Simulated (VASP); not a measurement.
# Sb in VASP: further runs, part 2 of 2

VASP 6.6.1. Earlier steps stand in the parts before.

## Step 3: Single point, PBE

Input file INCAR:

```
ALGO = Normal
DIPOL = 0.5 0.5 0.500
EDIFF = 1E-6
EFIELD = -0.1
ENCUT = 400
GGA = PE
GGA_COMPAT = False
IDIPOL = 3
ISIF = 2
ISMEAR = -1
LASPH = True
LCHARG = False
LDIPOL = True
LREAL = False
LWAVE = False
NBANDS = 12
NELM = 120
NELMDL = -8
PREC = Accurate
SIGMA = 0.05
```

Input file KPOINTS:

```
k-points
0
Gamma
  12 12 1
```

Input file POSCAR:

```
Sb
1.0
    4.1241789107      0.0000000000      0.0000000000
   -2.0620894553      3.5716437064      0.0000000000
    0.0000000000      0.0000000000     17.6330000000
Sb
2
Direct
    0.3333333333      0.6666666667      0.4536948286
    0.6666666667      0.3333333333      0.5463051714
```

Potentials or basis: VASP PAW PBE potentials, release 64 (Sb).

The run is started by

```sh
$ cat potpaw_PBE.64/Sb/POTCAR > POTCAR
$ mpirun -np 1 vasp_std > vasp.out
```

OUTCAR:

```text
EDIFF = 1E-6
   ENCUT = 400
   GGA = PE
   ISIF = 2
   ISMEAR = -1
   LASPH = True
   LREAL = False
   NELM = 120
   NELMDL = -8
   PREC = Accurate

 ion  position               nearest neighbor table
   1  0.333  0.667  0.454-   2 2.89   2 2.89   2 2.89
   2  0.667  0.333  0.546-   1 2.89   1 2.89   1 2.89

  LATTYP: Found a hexagonal cell.
 ALAT       =     4.1241789107
 C/A-ratio  =     4.2755177168

  Lattice vectors:

 A1 = (   4.1241789107,   0.0000000000,   0.0000000000)
 A2 = (  -2.0620894553,   3.5716437064,   0.0000000000)
 A3 = (   0.0000000000,   0.0000000000,  17.6330000000)

Analysis of symmetry for initial positions (statically):
=====================================================================
 Subroutine PRICEL returns:
 Original cell was already a primitive cell.

 Routine SETGRP: Setting up the symmetry group for a
 hexagonal supercell.

 Subroutine GETGRP returns: Found 12 space group operations
 (whereof 12 operations were pure point group operations)
 out of a pool of 24 trial point group operations.

The static configuration has the point symmetry D_3d.

Analysis of symmetry for dynamics (positions and initial velocities):
=====================================================================
 An external electric field (EFIELD) may reduce the allowed symmetry operations
 Subroutine PRICEL returns:
 Original cell was already a primitive cell.

 Routine SETGRP: Setting up the symmetry group for a
 hexagonal supercell.

 Subroutine GETGRP returns: Found  6 space group operations
 (whereof  6 operations were pure point group operations)
 out of a pool of 24 trial point group operations.

The dynamic configuration has the point symmetry C_3v.

 Subroutine INISYM returns: Found  6 space group operations
 (whereof  6 operations are pure point group operations),
 and found     1 'primitive' translations

----------------------------------------------------------------------------------------

                                     Primitive cell

  volume of cell :     259.7358

  direct lattice vectors                    reciprocal lattice vectors
     4.124178911  0.000000000  0.000000000     0.242472507  0.139991567  0.000000000
    -2.062089455  3.571643706  0.000000000     0.000000000  0.279983134  0.000000000
     0.000000000  0.000000000 17.633000000     0.000000000  0.000000000  0.056711847

  length of vectors
     4.124178911  4.124178911 17.633000000     0.279983134  0.279983134  0.056711847

  position of ions in fractional coordinates (direct lattice)
     0.333333333  0.666666667  0.453694829
     0.666666667  0.333333333  0.546305171

  ion indices of the primitive-cell ions
   primitive index   ion index
                 1           1
                 2           2

----------------------------------------------------------------------------------------

 KPOINTS: k-points

Automatic generation of k-mesh.
 Grid dimensions read from file:
 generate k-points for:   12   12    1

 Generating k-lattice:

  Cartesian coordinates                     Fractional coordinates (reciprocal lattice)
     0.020206042  0.011665964  0.000000000     0.083333333 -0.000000000  0.000000000
     0.000000000  0.023331928  0.000000000     0.000000000  0.083333333  0.000000000
     0.000000000  0.000000000  0.056711847     0.000000000  0.000000000  1.000000000

  Length of vectors
[... 37 lines left out ...]
   NGX,Y,Z   is equivalent  to a cutoff of  11.29, 11.29, 11.31 a.u.
   NGXF,Y,Z  is equivalent  to a cutoff of  22.57, 22.57, 22.63 a.u.
 SYSTEM =  unknown system
   PREC   = accura    normal or accurate (medium, high low for compatibility)
   ISTART =      0    job   : 0-new  1-cont  2-samecut
   ICHARG =      2    charge: 1-file 2-atom 10-const
   ISPIN  =      1    spin polarized calculation?
   LNONCOLLINEAR =      F non collinear calculations
   LSORBIT =      F    spin-orbit coupling
   LASPH  =      T    aspherical Exc in radial PAW
   ENCUT  =  400.0 eV  29.40 Ry    5.42 a.u.   6.73  6.73 28.75*2*pi/ulx,y,z
   NELM   =    120;   NELMIN=  2; NELMDL= -8     # of ELM steps
   EDIFF  = 0.1E-05   stopping-criterion for ELM
   LREAL  =      F    real-space projection
   EDIFFG = 0.1E-04   stopping-criterion for IOM
   NSW    =      0    number of steps for IOM
   IBRION =     -1    ionic relax: 0-MD 1-quasi-New 2-CG
   NFREE  =      0    steps in history (QN), initial steepest desc. (CG)
   ISIF   =      2    stress and relaxation
   ISYM   =      2    0-nonsym 1-usesym 2-fastsym
   POTIM  = 0.5000    time-step for ionic-motion
   TEBEG  =    0.0;   TEEND  =   0.0 temperature during run
   PSTRESS=    0.0 pullay stress
   NELECT =      10.0000    total number of electrons
   NUPDOWN=      -1.0000    fix difference up-down
   EMIN   =  10.00;   EMAX   =-10.00  energy-range for DOS
   EFERMI =   0.00;   METHOD = LEGACY
   ISMEAR =    -1;   SIGMA  =   0.05  broadening in eV -4-tet -1-fermi 0-gaus
   EFERMI_NEDOS =   21; number of points for ismear=-14 and -15
   IALGO  =     38    algorithm
   IMIX   =      4    mixing-type and parameters
     AMIX     =   0.40;   BMIX     =  1.00
     AMIX_MAG =   1.60;   BMIX_MAG =  1.00
  volume/ion in A,a.u.               =     129.87       876.39
  Fermi-wavevector in a.u.,A,eV,Ry     =   0.552795  1.044631  4.157702  0.305582
  Thomas-Fermi vector in A             =   1.585390
   LORBIT       =      0    0 simple, 1 ext, 2 COOP (PROOUT), +10 PAW based schemes
   GGA     = PE    functional components
   LHFCALC =     F    Hartree Fock is set to
   AEXX    =    0.0000 exact exchange contribution
   IVDW    =     0    specifies the selected vdW correction
   LEPSILON=     F    determine dielectric tensor
   LRPA    =     F    only Hartree local field effects (RPA)
 non-spin polarized calculation
  energy-cutoff  :      400.00
  volume of cell :      259.74
 maximum number of plane-waves:      4749
 NGX is ok and might be reduce to    28
   NGX = 13   NGY = 13   NGZ = 57

 number of electron      10.0000001 magnetization

 dipolmoment           0.000000      0.000000     -0.036892 electrons x Angstroem

 Free energy of the ion-electron system (eV)
  ---------------------------------------------------
  ext. energy  EPLUGINS =         0.00000000
  ---------------------------------------------------
  free energy    TOTEN  =        -8.10812113 eV

  energy without entropy =       -8.10812098  energy(sigma->0) =       -8.10812105

 E-fermi :  -1.6009     XC(G=0):  -3.0354

 val. band max:       -2.2304158002   @ k =   0.0000   0.0000   0.0000
 cond. band min:      -0.9091768586   @ k =   0.3333   0.0000   0.0000
 fundamental gap:      1.3212389416
 Fermi energy:        -1.6009483737

 k-point     1 :       0.0000    0.0000    0.0000
  band No.  band energies     occupation
      1     -13.4663      2.00000
      2      -8.4606      2.00000
      3      -2.7525      2.00000
      4      -2.2304      1.99999
      5      -2.2304      1.99999
      6      -0.6756      0.00000
      7       0.5781      0.00000
      8       0.5781      0.00000
      9       1.9874      0.00000
     10       2.4472      0.00000
     11       3.3532      0.00000
     12       4.2767      0.00000
[... 256 lines left out ...]
 k-point    19 :       0.3333    0.3333    0.0000
  band No.  band energies     occupation
      1     -10.6790      2.00000
      2     -10.6780      2.00000
      3      -5.7110      2.00000
      4      -3.9668      2.00000
      5      -3.9572      2.00000
      6      -0.6535      0.00000
      7       1.4087      0.00000
      8       1.4091      0.00000
      9       4.4107      0.00000
     10       4.9869      0.00000
     11       5.0911      0.00000
     12       5.5096      0.00000

------------------------ aborting loop because EDIFF is reached ----------------------------------------

 vacuum level on the upper side and lower side of the slab       (xc-potential included)         0.535        -0.771

  FORCE on cell =-STRESS in cart. coord.  units (eV):
  Direction    XX          YY          ZZ          XY          YZ          ZX
  --------------------------------------------------------------------------------------
  -------------------------------------------------------------------------------------
  Total        0.0160677      0.0160677      0.1341339      0.0000000      0.0000000      0.0000000
  in kB        0.0991135      0.0991135      0.8274031      0.0000000      0.0000000      0.0000000
  external PRESSURE =       0.3418767 kB  Pullay stress =       0.0000000 kB

 VOLUME and BASIS-vectors are now :
 -----------------------------------------------------------------------------
  energy-cutoff  :      400.00
  volume of cell :      259.74
      direct lattice vectors                 reciprocal lattice vectors
     4.124178911  0.000000000  0.000000000     0.242472507  0.139991567  0.000000000
    -2.062089455  3.571643706  0.000000000     0.000000000  0.279983134  0.000000000
     0.000000000  0.000000000 17.633000000     0.000000000  0.000000000  0.056711847

 POSITION                                       TOTAL-FORCE (eV/Angst)
 -----------------------------------------------------------------------------------
     -0.00000      2.38110      8.00000        -0.000000      0.000000     -0.086959
      2.06209      1.19055      9.63300         0.000000      0.000000      0.086959
 -----------------------------------------------------------------------------------
    total drift:                                0.000000     -0.000000      0.000005

  FREE ENERGIE OF THE ION-ELECTRON SYSTEM (eV)
  ---------------------------------------------------
  free  energy   TOTEN  =        -8.1081211311 eV

  energy  without entropy=       -8.1081209782  energy(sigma->0) =       -8.10812105

 vacuum level on the upper side and lower side of the slab         3.274         2.018
```

OSZICAR:

```text
N       E                     dE             d eps       ncg     rms          rms(c)
DAV:   1     0.451328361833E+02    0.45133E+02   -0.24346E+03   456   0.438E+02
DAV:   2    -0.422082902369E+01   -0.49354E+02   -0.46767E+02   656   0.855E+01
DAV:   3    -0.807160698916E+01   -0.38508E+01   -0.38355E+01   600   0.286E+01
[... 15 lines left out ...]
DAV:  19    -0.810809321839E+01   -0.14679E-04   -0.26027E-06   548   0.456E-03    0.893E-04
DAV:  20    -0.810810876884E+01   -0.15550E-04   -0.49005E-07   536   0.217E-03    0.718E-04
DAV:  21    -0.810811665350E+01   -0.78847E-05   -0.24597E-07   548   0.132E-03    0.281E-04
DAV:  22    -0.810812055932E+01   -0.39058E-05   -0.19069E-07   528   0.105E-03    0.106E-04
DAV:  23    -0.810812113109E+01   -0.57177E-06   -0.16658E-08   452   0.334E-04
   1 F= -.81081211E+01 E0= -.81081211E+01  d E =-.152922E-06
```

It took 1.8 min on 1 thread of Intel Xeon (Emerald Rapids), shared host; peak memory 0.27 GiB.

Results:

```yaml
Free_energy: -8.1081 eV
Largest_force: 0.087 eV/Å
Band_gap_on_the_k_mesh: 1.32 eV (least direct gap 1.55 eV)
```

Forces on the atoms (eV/Å):
```
Sb   0.000  0.000 -0.087
Sb   0.000  0.000  0.087
```

Caveat: spin-orbit coupling is left out, which moves the levels of the heavy elements.

## Step 4: Single point, PBE (plane stretched by 1.06)

Input file INCAR:

```
SYSTEM = Sb
ALGO = Normal ; DIPOL = 0.5 0.5 0.500
EDIFF = 1E-6 ; ENCUT = 400
GGA = PE ; GGA_COMPAT = .FALSE.
IDIPOL = 3 ; ISIF = 2
ISMEAR = -1 ; LASPH = .TRUE.
LCHARG = .TRUE. ; LDIPOL = .TRUE.
LELF = .TRUE. ; LREAL = .FALSE.
LVACPOTAV = .TRUE. ; LVHAR = .TRUE.
LWAVE = .FALSE. ; NBANDS = 12
NELM = 120 ; NELMDL = -8
PREC = Accurate ; SIGMA = 0.05
```

Input file KPOINTS:

```
k-points
0
G
  9 9 1
  0 0 0
```

Input file POSCAR:

```
Sb
1.0
    4.3716296453      0.0000000000      0.0000000000
   -2.1858148227      3.7859423288      0.0000000000
    0.0000000000      0.0000000000     17.6330000000
Sb
2
Direct
    0.3333333333      0.6666666667      0.4536948286
    0.6666666667      0.3333333333      0.5463051714
```

The run is started by

```sh
$ cat potpaw_PBE.64/Sb/POTCAR > POTCAR
$ mpirun -np 1 vasp_std > vasp.out
```

Run time: 62 s. Hardware: 1 thread of Intel Xeon 8481C, shared host; peak memory 0.3 GiB.

Results (log left out):

```yaml
Free_energy: -7.9667 eV
Largest_force: 0.560 eV/Å
Band_gap_on_the_k_mesh: 1.17 eV (least direct gap 1.18 eV)
```

Forces in eV/Å, atoms in the order of the input:
```
Sb   0.000  0.000  0.560
Sb   0.000  0.000 -0.560
```

Levels at points of the mesh, in eV from the valence-band top:
| k point | band 2 | band 3 | band 4 | band 5 | band 6 | band 7 | band 8 | band 9 |
| --- | --- | --- | --- | --- | --- | --- | --- | --- |
| (0.00, 0.00, 0.00) | -5.96 | -0.04 | -0.04 | -0.01 | 1.17 | 2.63 | 2.63 | 4.72 |

Caveat: the cell differs from its parent crystal (plane stretched by 1.06); spin-orbit coupling is left out, which moves the levels of the heavy elements.

## Step 5: Single point, PBE (plane stretched by 1.06)

Input file INCAR:

```
ALGO = Normal
DIPOL = 0.5 0.5 0.500
EDIFF = 1E-6
ENCUT = 400
GGA = PE
GGA_COMPAT = False
IDIPOL = 3
ISIF = 2
ISMEAR = -1
LASPH = True
LCHARG = True
LDIPOL = True
LELF = True
LREAL = False
LVACPOTAV = True
LVHAR = True
LWAVE = False
NBANDS = 12
NELM = 120
NELMDL = -8
PREC = Accurate
SIGMA = 0.05
```

Input file KPOINTS:

```
k-points
0
Gamma
  9 9 1
```

POSCAR is that of step 4.

The run is started by

```sh
$ cat potpaw_PBE.64/Sb/POTCAR > POTCAR
$ mpirun -np 1 vasp_std > vasp.out
```

Wall time 49 s (1 thread of Intel Xeon 8481C, shared host); peak memory 0.3 GiB.

Results (log left out):

```yaml
Free_energy: -7.9667 eV
Largest_force: 0.560 eV/Å
Band_gap_on_the_k_mesh: 1.17 eV (least direct gap 1.18 eV)
```

Forces in eV/Å, atoms in the order of the input:
```
Sb   0.000  0.000  0.560
Sb   0.000  0.000 -0.560
```

Levels at points of the mesh, in eV from the valence-band top:
```
           k point  band 1  band 2  band 3  band 4  band 5  band 6  band 7  band 8  band 9  band 10
(0.00, 0.00, 0.00)  -10.30   -5.96   -0.04   -0.04   -0.01    1.17    2.63    2.63    4.72     4.75
```

Caveat: the cell differs from its parent crystal (plane stretched by 1.06); spin-orbit coupling is left out, which moves the levels of the heavy elements.
